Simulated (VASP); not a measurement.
# Fe (P6_3/mmc) in VASP: notebook

Runs on Fe. Level: LDA. Tasks: single point.

Program: VASP 6.6.1. These are calculated values, not measurements. Logs are shortened: lines on timing, memory, paths and dates and some standing lists are left out, and cuts for length are marked.

## Step 1: The cell of the first run

It takes space group P6_3/mmc (No. 194, hexagonal). Conventional cell: a = 2.347 Å, b = 2.347 Å, c = 3.797 Å, α = 90.00°, β = 90.00°, γ = 120.00°. Within 3.1 Å of Fe (site symmetry -6m2) lie 12 Fe at 2.33 to 2.35 Å.

This isn't the form of Fe at room conditions, which is bcc.

## Step 2: Single point, LDA

INCAR reads:

```
  ALGO = Normal
  EDIFF = 1E-6
  ENCUT = 600
  GGA = CA
  GGA_COMPAT = False
  ISIF = 2
  ISMEAR = 1
  ISYM = 0
  LASPH = True
  LCHARG = False
  LREAL = False
  LWAVE = False
  NBANDS = 15
  NELM = 120
  PREC = Accurate
  SIGMA = 0.01
```

KPOINTS reads:

```
Automatic mesh
0
Gamma
  6 6 4
  0.5 0.5 0.5
```

POSCAR reads:

```
Fe
1.0
    2.3470000000      0.0000000000      0.0000000000
   -1.1735000000      2.0325620000      0.0000000000
    0.0000000000      0.0000000000      3.7970000000
Fe
2
Direct
    0.3333333333      0.6666666667      0.2500000000
    0.6666666667      0.3333333333      0.7500000000
```

Potentials or basis: VASP PAW LDA potentials, release 64 (Fe).

Launch:

```console
$ cat potpaw_LDA.64/Fe/POTCAR > POTCAR
$ mpirun -np 1 vasp_std > vasp.out
```

OUTCAR:

```text
EDIFF = 1E-6
   ENCUT = 600
   GGA = CA
   ISIF = 2
   ISMEAR = 1
   ISYM = 0
   LASPH = True
   LREAL = False
   NELM = 120
   PREC = Accurate

 ion  position               nearest neighbor table
   1  0.333  0.667  0.250-   2 2.33   2 2.33   2 2.33   2 2.33   2 2.33   2 2.33
   2  0.667  0.333  0.750-   1 2.33   1 2.33   1 2.33   1 2.33   1 2.33   1 2.33

IMPORTANT INFORMATION: All symmetrisations will be switched off!
NOSYMM: (Re-)initialisation of all symmetry stuff for point group C_1.

----------------------------------------------------------------------------------------

                                     Primitive cell

  volume of cell :      18.1133

  direct lattice vectors                    reciprocal lattice vectors
     2.347000000  0.000000000  0.000000000     0.426075841  0.245994956  0.000000000
    -1.173500000  2.032562000  0.000000000     0.000000000  0.491989912  0.000000000
     0.000000000  0.000000000  3.797000000     0.000000000  0.000000000  0.263365815

  length of vectors
     2.347000000  2.347000327  3.797000000     0.491989981  0.491989912  0.263365815

  position of ions in fractional coordinates (direct lattice)
     0.333333333  0.666666667  0.250000000
     0.666666667  0.333333333  0.750000000

  ion indices of the primitive-cell ions
   primitive index   ion index
                 1           1
                 2           2

----------------------------------------------------------------------------------------

 KPOINTS: Automatic mesh

Automatic generation of k-mesh.
 Grid dimensions read from file:
 generate k-points for:    6    6    4

 Generating k-lattice:

  Cartesian coordinates                     Fractional coordinates (reciprocal lattice)
     0.071012640  0.040999159  0.000000000     0.166666667  0.000000000  0.000000000
     0.000000000  0.081998319  0.000000000     0.000000000  0.166666667  0.000000000
     0.000000000  0.000000000  0.065841454     0.000000000  0.000000000  0.250000000

  Length of vectors
     0.081998330  0.081998319  0.065841454

  Shift w.r.t. Gamma in fractional coordinates (k-lattice)
     0.500000000  0.500000000  0.500000000

 Subroutine IBZKPT returns following result:
 ===========================================

 Found    216 irreducible k-points:

 Following reciprocal coordinates:
            Coordinates               Weight
  0.083333  0.083333  0.125000      2.000000
[... 51 lines left out ...]
   TEBEG  =    0.0;   TEEND  =   0.0 temperature during run
   PSTRESS=    0.0 pullay stress
   NELECT =      16.0000    total number of electrons
   NUPDOWN=      -1.0000    fix difference up-down
   EMIN   =  10.00;   EMAX   =-10.00  energy-range for DOS
   EFERMI =   0.00;   METHOD = LEGACY
   ISMEAR =     1;   SIGMA  =   0.01  broadening in eV -4-tet -1-fermi 0-gaus
   EFERMI_NEDOS =   21; number of points for ismear=-14 and -15
   IALGO  =     38    algorithm
   IMIX   =      4    mixing-type and parameters
     AMIX     =   0.40;   BMIX     =  1.00
     AMIX_MAG =   1.60;   BMIX_MAG =  1.00
  volume/ion in A,a.u.               =       9.06        61.12
  Fermi-wavevector in a.u.,A,eV,Ry     =   1.570781  2.968346 33.570378  2.467353
  Thomas-Fermi vector in A             =   2.672463
   LORBIT       =      0    0 simple, 1 ext, 2 COOP (PROOUT), +10 PAW based schemes
   GGA     = CA    functional components
   LHFCALC =     F    Hartree Fock is set to
   AEXX    =    0.0000 exact exchange contribution
   IVDW    =     0    specifies the selected vdW correction
   LEPSILON=     F    determine dielectric tensor
   LRPA    =     F    only Hartree local field effects (RPA)
 non-spin polarized calculation
 Methfessel and Paxton  Order N= 1 SIGMA  =   0.01
  energy-cutoff  :      600.00
  volume of cell :       18.11
 maximum number of plane-waves:       615
   NGX =  9   NGY =  9   NGZ = 15

 number of electron      16.0000001 magnetization

 Free energy of the ion-electron system (eV)
  ---------------------------------------------------
  ext. energy  EPLUGINS =         0.00000000
  ---------------------------------------------------
  free energy    TOTEN  =       -18.77666370 eV

  energy without entropy =      -18.77668021  energy(sigma->0) =      -18.77666920

 E-fermi :   8.2414     XC(G=0): -14.7692

 val. band max:        8.2127100888   @ k =   0.0000  -0.0833   0.3750
 cond. band min:       8.2498732348   @ k =   0.2500   0.2500   0.1250
 fundamental gap:      0.0371631460
 Fermi energy:         8.2414459674

 k-point     1 :       0.0833    0.0833    0.1250
  band No.  band energies     occupation
      1      -0.3162      2.00000
      2       3.0920      2.00000
      3       5.5351      2.00000
      4       5.8367      2.00000
      5       6.4297      2.00000
      6       6.5940      2.00000
      7       6.7343      2.00000
      8       7.0727      2.00000
      9       7.3940      2.00000
     10       7.5002      2.00000
     11       9.1773      0.00000
     12      11.4820      0.00000
     13      18.9525      0.00000
     14      28.9848      0.00000
[... 401 lines left out ...]
      2       3.1113      2.00000
      3       3.9150      2.00000
      4       5.1356      2.00000
      5       6.0202      2.00000
      6       6.8845      2.00000
      7       7.0101      2.00000
      8       9.1304      0.00000
      9       9.2899      0.00000
     10       9.3549      0.00000
     11      11.1794      0.00000
     12      14.4435      0.00000
     13      19.6315      0.00000
     14      21.3645      0.00000
     15      24.2450      0.00000

 [... further k-points ...]

------------------------ aborting loop because EDIFF is reached ----------------------------------------

  FORCE on cell =-STRESS in cart. coord.  units (eV):
  Direction    XX          YY          ZZ          XY          YZ          ZX
  --------------------------------------------------------------------------------------
  -------------------------------------------------------------------------------------
  Total        2.6613155      2.6613044      1.3190914     -0.0000002      0.0000002     -0.0000004
  in kB      235.4016270    235.4006467    116.6777344     -0.0000208      0.0000203     -0.0000398
  external PRESSURE =     195.8266693 kB  Pullay stress =       0.0000000 kB

 VOLUME and BASIS-vectors are now :
 -----------------------------------------------------------------------------
  energy-cutoff  :      600.00
  volume of cell :       18.11
      direct lattice vectors                 reciprocal lattice vectors
     2.347000000  0.000000000  0.000000000     0.426075841  0.245994956  0.000000000
    -1.173500000  2.032562000  0.000000000     0.000000000  0.491989912  0.000000000
     0.000000000  0.000000000  3.797000000     0.000000000  0.000000000  0.263365815

 POSITION                                       TOTAL-FORCE (eV/Angst)
 -----------------------------------------------------------------------------------
     -0.00000      1.35504      0.94925        -0.000000      0.000001      0.000013
      1.17350      0.67752      2.84775         0.000000     -0.000001     -0.000013
 -----------------------------------------------------------------------------------
    total drift:                               -0.000000      0.000002      0.000001

  FREE ENERGIE OF THE ION-ELECTRON SYSTEM (eV)
  ---------------------------------------------------
  free  energy   TOTEN  =       -18.7766637015 eV

  energy  without entropy=      -18.7766802090  energy(sigma->0) =      -18.77666920
```

stdout:

```text
POSCAR found type information on POSCAR Fe
 POSCAR found :  1 types and       2 ions
 scaLAPACK will be used
 LDA part: xc-table for (Slater(with rela. corr.)+CA(PZ))
 , standard interpolation
 POSCAR, INCAR and KPOINTS ok, starting setup
 FFT: planning ... GRIDC
 FFT: planning ... GRID_SOFT
 FFT: planning ... GRID
 WAVECAR not read
 entering main loop
```

Wall time 67 s (1 thread of AMD EPYC 7R43 (Zen 3), shared host); peak memory 0.13 GiB.

What came out:

```yaml
Free_energy: -18.7767 eV
Pressure: 19.6 GPa
Band_gap_on_the_k_mesh: zero (bands 8 and 9 overlap by 1.74 eV)
```

Stress tensor (GPa, compression positive):
```
23.54  0.00  0.00
 0.00 23.54  0.00
 0.00  0.00 11.67
```

Caveat: the k points lie up to 0.52 Å⁻¹ apart, too coarse for converged energies and pressures of a metal; the run has no spin polarisation.

## Step 3: Single point, LDA, collinear spin, ferromagnetic start

INCAR reads:

```
PREC     = Accurate       # precision mode
ENCUT    = 600            # plane-wave cutoff, eV
EDIFF    = 1E-6           # SCF threshold, eV
ISMEAR   = 1              # smearing method
SIGMA    = 0.01           # smearing width, eV
LREAL    = False          # projectors in reciprocal space
LASPH    = True           # aspherical terms in the spheres
NELM     = 200            # most SCF steps
ALGO     = Normal         # electronic algorithm
ISIF     = 2              # what is computed and relaxed
LWAVE    = False          # write WAVECAR
LCHARG   = True           # write CHGCAR
ISPIN    = 2              # spin polarisation
MAGMOM   = 4.2 4.2        # initial moments
LORBIT   = 11             # projections on sites
LMAXMIX  = 4              # l up to which the mixer works
GGA      = CA             # functional
LELF     = True           # ELF
LVHAR    = True         
ISYM     = 0            
NBANDS   = 19             # bands
GGA_COMPAT= False
```

KPOINTS is that of step 2.

POSCAR is that of step 2.

Potentials or basis: VASP PAW LDA potentials, release 64 (Fe).

Launch:

```console
$ cat potpaw_LDA.64/Fe/POTCAR > POTCAR
$ mpirun -np 1 vasp_std > vasp.out
```

Run time: 3.3 min. Hardware: 1 thread of AMD EPYC 7R43 (Zen 3), shared host; peak memory 0.19 GiB.

The run converged. Its results:

```yaml
Free_energy: -18.7767 eV
Pressure: 19.5 GPa
Band_gap_on_the_k_mesh: zero (filled and empty bands overlap)
Net_moment: 0.00 μB per cell
Valence_electrons_inside_the_program's_atomic_spheres: Fe 7.85
```

Stress tensor (GPa, compression positive):
```
23.49  0.00  0.00
 0.00 23.49  0.00
 0.00  0.00 11.65
```

Levels at points of the mesh, in eV from the Fermi level:
Spin up:
| k point | band 6 | band 7 | band 8 | band 9 | band 10 | band 11 |
| --- | --- | --- | --- | --- | --- | --- |
| (0.08, 0.08, 0.12) | -1.65 | -1.51 | -1.17 | -0.85 | -0.74 | 0.94 |
Spin down:
| k point | band 4 | band 5 | band 6 | band 7 | band 8 | band 9 | band 10 | band 11 | band 12 | band 13 |
| --- | --- | --- | --- | --- | --- | --- | --- | --- | --- | --- |
| (0.08, 0.08, 0.12) | -2.40 | -1.81 | -1.65 | -1.51 | -1.17 | -0.85 | -0.74 | 0.94 | 3.24 | 10.71 |

Caveat: the k points lie up to 0.52 Å⁻¹ apart, too coarse for converged energies and pressures of a metal; the moments typed at the start vanished in this run.

## Step 4: Single point, LDA, collinear spin, antiferromagnetic start

INCAR reads:

```
PREC = Accurate
ENCUT = 600
EDIFF = 1E-6
ISMEAR = 1
SIGMA = 0.01
LREAL = F
LASPH = T
NELM = 200
ALGO = Normal
ISIF = 2
LWAVE = F
LCHARG = F
ISPIN = 2
MAGMOM = 4.2 -4.2
LORBIT = 11
LMAXMIX = 4
NBANDS = 19
ISYM = 0
GGA_COMPAT = F
```

KPOINTS is that of step 3.

POSCAR is that of step 3.

Launch:

```console
$ cat potpaw_LDA.64/Fe/POTCAR > POTCAR
$ mpirun -np 1 vasp_std > vasp.out
```

Run time: 3.3 min. Hardware: 1 thread of AMD EPYC 7R43 (Zen 3), shared host; peak memory 0.19 GiB.

The run converged. Its results:

```yaml
Free_energy: -18.7767 eV
Pressure: 19.6 GPa
Band_gap_on_the_k_mesh: zero (filled and empty bands overlap)
Net_moment: 0.00 μB per cell
Valence_electrons_inside_the_program's_atomic_spheres: Fe 7.85
```

Stress tensor (GPa, compression positive):
```
23.55  0.00  0.00
 0.00 23.55  0.00
 0.00  0.00 11.71
```

Levels at points of the mesh, in eV from the Fermi level:
Spin up:
| k point | band 5 | band 6 | band 7 | band 8 | band 9 | band 10 | band 11 | band 12 |
| --- | --- | --- | --- | --- | --- | --- | --- | --- |
| (0.08, 0.08, 0.12) | -1.81 | -1.65 | -1.51 | -1.17 | -0.85 | -0.74 | 0.94 | 3.24 |
Spin down:
```
           k point  band 5  band 6  band 7  band 8  band 9  band 10  band 11  band 12
(0.08, 0.08, 0.12)   -1.81   -1.65   -1.51   -1.17   -0.85    -0.74     0.94     3.24
```

Caveat: the k points lie up to 0.52 Å⁻¹ apart, too coarse for converged energies and pressures of a metal; the moments typed at the start vanished in this run.

The gap in the log of VASP goes by the Fermi energy; the results here count the filled bands.